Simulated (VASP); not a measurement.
Crystal: Li2S.

```
Li S
1.0
     0.00000    2.83517    2.83517
     2.83517    0.00000    2.83517
     2.83517    2.83517    0.00000
Li S
2 1
Cartesian
  4.2528 4.2528 4.2528
  1.4176 1.4176 1.4176
  0.0000 0.0000 0.0000
```

* Program: VASP 6.6.1
* Task: relaxation of cell and atoms
* Functional: LDA
* Potentials or basis: VASP PAW LDA potentials, release 64 (Li_sv, S)
* Cutoff: 750 eV
* k mesh: 8 × 8 × 8
* Occupations: gaussian, width 0.02 eV
* Spin: no spin polarisation

At the start: pressure -2.4 GPa; volume 15.19 Å³/atom.

Q: Where does the relaxation end?

A: Over 4 steps the energy falls by 6.5 meV/atom and the volume is 14.35 Å³/atom (-5.5 %); space group Fm-3m (No. 225, to 0.1 Å) before and after.

Step by step:
| step | energy change (eV) | largest force (eV/Å) | pressure (GPa) | volume (Å³) |
| --- | --- | --- | --- | --- |
| 1 | 0.0000 | 0.0000 | -2.38 | 45.58 |
| 2 | -0.0160 | 0.0000 | -1.07 | 44.11 |
| 3 | -0.0196 | 0.0000 | -0.05 | 43.11 |
| 4 | -0.0196 | 0.0000 | 0.00 | 43.06 |

Final structure:
```
Li S
1.0
     0.00000    2.78192    2.78192
     2.78192    0.00000    2.78192
     2.78192    2.78192    0.00000
Li S
2 1
Cartesian
  4.1729 4.1729 4.1729
  1.3910 1.3910 1.3910
  0.0000 2.7819 2.7819
```

The LDA cell relaxation behind this (3 atoms in its input) needed 78 s of wall time on one MPI rank of Intel Xeon 8259CL. The command was `mpirun -np 1 vasp_std > vasp.out`. The host was shared with other jobs.
